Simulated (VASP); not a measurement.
A run of VASP 6.6.1 is set up as follows.

The input INCAR:

```
SYSTEM = MgSe
ALGO = Normal
EDIFF = 1E-6
ENCUT = 600
GGA_COMPAT = .FALSE.
ISIF = 2
ISMEAR = 0
LASPH = .TRUE.
LCHARG = .FALSE.
LREAL = .FALSE.
LWAVE = .FALSE.
NBANDS = 11
NELM = 120
PREC = Accurate
SIGMA = 0.01
```

File KPOINTS:

```
k-points
0
G
  6 6 6
  0 0 0
```

The input POSCAR:

```
MgSe
1.0
    0.0139315018      2.9511943558      2.9137984244
    2.9511943558      0.0139315018      2.9137984244
    2.9651258576      2.9651258576      0.0000000000
Mg Se
1 1
Direct
    0.0009784777      0.0009784777     -0.0009784777
    0.2490215223      0.2490215223      0.2509784777
```

Potentials or basis: VASP PAW LDA potentials, release 64 (Mg, Se).

Launch:

```bash
$ cat potpaw_LDA.64/Mg/POTCAR potpaw_LDA.64/Se/POTCAR > POTCAR
$ mpirun -np 1 vasp_std > vasp.out
```

(1) Predict the pressure.

(2) Predict the band gap on the k mesh.

Answers

(1) -0.3 GPa.

(2) 2.53 eV.

Run time: the LDA single point behind this (2 atoms in its input) needed 25 s of wall time on one MPI rank of Intel Xeon Platinum 8375C (Ice Lake). The host was shared with other jobs, which can slow a run.
